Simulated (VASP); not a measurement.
# LiF in VASP: notebook, part 2 of 2

VASP 6.6.1. The steps go on from the part before.

## 3. Single point, r2SCAN

This run uses another cell than the first one, of 7.94 Å³/atom.

Input file POSCAR:

```
LiF
1.0
    0.0000000000      1.9948982519      1.9948982519
    1.9948982519      0.0000000000      1.9948982519
    1.9948982519      1.9948982519      0.0000000000
Li F
1 1
Direct
    0.0000000000      0.0000000000      0.0000000000
    0.5000000000      0.5000000000      0.5000000000
```

Input file INCAR.step1:

```
SYSTEM = LiF
  PREC = Accurate
  ENCUT = 830
  ISMEAR = 0
  SIGMA = 0.01
  LREAL = .False.
  LASPH = .True.
  NELM = 120
  NBANDS = 12
  GGA = PE
  ALGO = Normal
  EDIFF = 1E-5
  LWAVE = .True.
  LCHARG = .False.
  GGA_COMPAT = .False.
```

Input file INCAR.step2:

```
SYSTEM = LiF
  PREC = Accurate
  ENCUT = 830
  EDIFF = 1E-6
  ISMEAR = 0
  SIGMA = 0.01
  LREAL = .False.
  LASPH = .True.
  NELM = 120
  ALGO = Normal
  ISIF = 2
  LWAVE = .False.
  LCHARG = .False.
  METAGGA = R2SCAN
  LMIXTAU = .True.
  NBANDS = 12
  ISTART = 1
  GGA_COMPAT = .False.
```

Input file KPOINTS:

```
Automatic mesh
0
Gamma
  10 10 10
  0 0 0
```

Potentials or basis: VASP PAW PBE potentials, release 64 (Li_sv, F).

Command:

```bash
$ cat potpaw_PBE.64/Li_sv/POTCAR potpaw_PBE.64/F/POTCAR > POTCAR
$ cp INCAR.step1 INCAR
$ mpirun -np 1 vasp_std > vasp.out
$ cp INCAR.step2 INCAR
$ mpirun -np 1 vasp_std > vasp.out
```

OUTCAR:

```text
SYSTEM = LiF
   PREC = Accurate
   ENCUT = 830
   EDIFF = 1E-6
   ISMEAR = 0
   LREAL = .False.
   LASPH = .True.
   NELM = 120
   ISIF = 2
   METAGGA = R2SCAN
   ISTART = 1

 ion  position               nearest neighbor table
   1  0.000  0.000  0.000-   2 1.99   2 1.99   2 1.99   2 1.99   2 1.99   2 1.99
   2  0.500  0.500  0.500-   1 1.99   1 1.99   1 1.99   1 1.99   1 1.99   1 1.99

  LATTYP: Found a face centered cubic cell.
 ALAT       =     3.9897965038

  Lattice vectors:

 A1 = (   0.0000000000,   1.9948982519,   1.9948982519)
 A2 = (   1.9948982519,   0.0000000000,   1.9948982519)
 A3 = (   1.9948982519,   1.9948982519,   0.0000000000)

Analysis of symmetry for initial positions (statically):
=====================================================================
 Subroutine PRICEL returns:
 Original cell was already a primitive cell.

 Routine SETGRP: Setting up the symmetry group for a
 face centered cubic supercell.

 Subroutine GETGRP returns: Found 48 space group operations
 (whereof 48 operations were pure point group operations)
 out of a pool of 48 trial point group operations.

The static configuration has the point symmetry O_h .

[... 175 lines left out ...]
      7      24.3066      0.00000
      8      24.3066      0.00000
      9      24.3066      0.00000
     10      24.9748      0.00000
     11      24.9748      0.00000
     12      24.9748      0.00000
[... 331 lines left out ...]
 k-point    24 :       0.4000    0.3000    0.0000
  band No.  band energies     occupation
      1     -43.3976      2.00000
      2     -22.1157      2.00000
      3      -3.8713      2.00000
      4      -2.3951      2.00000
      5      -2.2811      2.00000
      6      13.0832      0.00000
      7      16.5870      0.00000
      8      19.0267      0.00000
      9      20.6558      0.00000
     10      21.6692      0.00000
     11      34.8310      0.00000
     12      35.4653      0.00000

 [... further k-points ...]

------------------------ aborting loop because EDIFF is reached ----------------------------------------

  FORCE on cell =-STRESS in cart. coord.  units (eV):
  Direction    XX          YY          ZZ          XY          YZ          ZX
  --------------------------------------------------------------------------------------
  -------------------------------------------------------------------------------------
  Total       -0.0335461     -0.0335461     -0.0335461      0.0000000      0.0000000      0.0000000
  in kB       -3.3850129     -3.3850129     -3.3850129      0.0000000      0.0000000      0.0000000
  external PRESSURE =      -3.3850129 kB  Pullay stress =       0.0000000 kB

 VOLUME and BASIS-vectors are now :
 -----------------------------------------------------------------------------
  energy-cutoff  :      830.00
  volume of cell :       15.88
      direct lattice vectors                 reciprocal lattice vectors
     0.000000000  1.994898252  1.994898252    -0.250639349  0.250639349  0.250639349
     1.994898252  0.000000000  1.994898252     0.250639349 -0.250639349  0.250639349
     1.994898252  1.994898252  0.000000000     0.250639349  0.250639349 -0.250639349

 POSITION                                       TOTAL-FORCE (eV/Angst)
 -----------------------------------------------------------------------------------
      0.00000      0.00000      0.00000         0.000000     -0.000000     -0.000000
      1.99490      1.99490      1.99490        -0.000000      0.000000      0.000000
 -----------------------------------------------------------------------------------
    total drift:                                0.000000      0.000000      0.000000

  FREE ENERGIE OF THE ION-ELECTRON SYSTEM (eV)
  ---------------------------------------------------
  free  energy   TOTEN  =       -11.9075499811 eV

  energy  without entropy=      -11.9075499811  energy(sigma->0) =      -11.90754998
```

OUTCAR.step1:

```text
SYSTEM = LiF
   PREC = Accurate
   ENCUT = 830
   ISMEAR = 0
   LREAL = .False.
   LASPH = .True.
[... 581 lines left out ...]
      0.00000      0.00000      0.00000        -0.000000     -0.000000     -0.000000
      1.99490      1.99490      1.99490         0.000000      0.000000      0.000000
 -----------------------------------------------------------------------------------
    total drift:                                0.000000      0.000000      0.000000

  FREE ENERGIE OF THE ION-ELECTRON SYSTEM (eV)
  ---------------------------------------------------
  free  energy   TOTEN  =        -9.6338597661 eV

  energy  without entropy=       -9.6338597661  energy(sigma->0) =       -9.63385977
```

OSZICAR.step1:

```text
N       E                     dE             d eps       ncg     rms          rms(c)
DAV:   1     0.486704468231E+02    0.48670E+02   -0.70914E+03  1128   0.121E+03
DAV:   2    -0.825628604352E+01   -0.56927E+02   -0.55524E+02  1320   0.233E+02
DAV:   3    -0.101158099030E+02   -0.18595E+01   -0.18511E+01  1476   0.370E+01
DAV:   4    -0.101418533137E+02   -0.26043E-01   -0.26042E-01  1320   0.475E+00
DAV:   5    -0.101420877707E+02   -0.23446E-03   -0.23446E-03  1432   0.348E-01    0.452E+00
DAV:   6    -0.962476957476E+01    0.51732E+00   -0.24208E+00  1284   0.978E+00    0.139E+00
DAV:   7    -0.962788255014E+01   -0.31130E-02   -0.19459E-02  1488   0.129E+00    0.867E-01
DAV:   8    -0.963375166689E+01   -0.58691E-02   -0.15357E-02  1436   0.136E+00    0.116E-01
DAV:   9    -0.963376297109E+01   -0.11304E-04   -0.95758E-04  1312   0.297E-01    0.452E-02
DAV:  10    -0.963386125980E+01   -0.98289E-04   -0.14297E-04  1276   0.988E-02    0.168E-02
DAV:  11    -0.963385976609E+01    0.14937E-05   -0.66610E-06   944   0.251E-02
   1 F= -.96338598E+01 E0= -.96338598E+01  d E =0.000000E+00
```

Run time: 90 s. Hardware: 1 thread of Intel Xeon (Emerald Rapids), shared host; peak memory 0.16 GiB.

What came out:

| Property | Result |
| --- | --- |
| Free energy | -11.9075 eV |
| Pressure | -0.3 GPa |
| Band gap on the k mesh | 10.54 eV |

Caveat: the PAW data sets were made with another functional, which shifts forces and pressure a little. A k mesh can miss the band edges.

## 4. Single point, r2SCAN (equal xy, yz and zx engineering shears of +0.5 %)

Input file POSCAR:

```
LiF
1.0
    0.0099744913      1.9998854975      1.9998854975
    1.9998854975      0.0099744913      1.9998854975
    1.9998854975      1.9998854975      0.0099744913
Li F
1 1
Direct
    0.0000000000      0.0000000000      0.0000000000
    0.5000000000      0.5000000000      0.5000000000
```

Input file INCAR.step1:

```
SYSTEM = LiF
PREC = Accurate ; ENCUT = 830
ISMEAR = 0 ; SIGMA = 0.01
LREAL = .FALSE. ; LASPH = .TRUE.
NELM = 120 ; NBANDS = 12
GGA = PE ; ALGO = Normal
EDIFF = 1E-5 ; LWAVE = .TRUE.
LCHARG = .FALSE. ; GGA_COMPAT = .FALSE.
```

Input file INCAR.step2:

```
SYSTEM = LiF
PREC = Accurate ; ENCUT = 830
EDIFF = 1E-6 ; ISMEAR = 0
SIGMA = 0.01 ; LREAL = .FALSE.
LASPH = .TRUE. ; NELM = 120
ALGO = Normal ; ISIF = 2
LWAVE = .FALSE. ; LCHARG = .FALSE.
METAGGA = R2SCAN ; LMIXTAU = .TRUE.
NBANDS = 12 ; ISTART = 1
GGA_COMPAT = .FALSE.
```

Input file KPOINTS:

```
regular mesh
0
G
  10 10 10
  0 0 0
```

Command:

```bash
$ cat potpaw_PBE.64/Li_sv/POTCAR potpaw_PBE.64/F/POTCAR > POTCAR
$ cp INCAR.step1 INCAR
$ mpirun -np 1 vasp_std > vasp.out
$ cp INCAR.step2 INCAR
$ mpirun -np 1 vasp_std > vasp.out
```

Run time: 3 min. Hardware: 1 thread of Intel Xeon 8481C, shared host; peak memory 0.18 GiB.

It converged, with:

```yaml
Free_energy: -11.9073 eV
Pressure: -0.4 GPa
Band_gap_on_the_k_mesh: 10.53 eV
```

Stress tensor (GPa, compression positive):
```
-0.37 -0.28 -0.28
-0.28 -0.37 -0.28
-0.28 -0.28 -0.37
```

Levels at points of the mesh, in eV from the valence-band top:
```tsv
k point	band 3	band 4	band 5	band 6	band 7	band 8
(0.00, 0.00, 0.00)	-0.04	0.00	0.00	10.53	25.60	25.86
(0.50, 0.00, 0.00)	-2.59	-0.28	-0.26	11.97	18.51	20.57
(0.50, 0.50, 0.00)	-3.14	-1.09	-1.04	16.33	17.59	19.46
(0.50, 0.50, 0.50)	-2.60	-0.24	-0.24	12.02	18.40	20.76
```

Caveat: the cell differs from its parent crystal (equal xy, yz and zx engineering shears of +0.5 %); the PAW data sets were made with another functional, which shifts forces and pressure a little.

## 5. The runs side by side

```tsv
cell	gap on the mesh (eV)	pressure (GPa)
a = 2.807 Å, angles 60.0°, 2 atoms	10.70	0.7
a = 2.821 Å, angles 60.0°, 2 atoms	10.54	-0.3
a = 2.828 Å, angles 59.7°, 2 atoms	10.53	-0.4
```

Alike in all rows: task single point; level r2SCAN; potentials or basis VASP PAW PBE potentials, release 64 (Li_sv, F); no spin polarisation; k mesh 10 × 10 × 10; cutoff (eV) 830; smearing gaussian 0.01 eV.

Caveats: the PAW data sets were made with another functional, which shifts forces and pressure a little.

Total energies depend on the potentials used, so only differences within one code and one set of settings carry meaning.
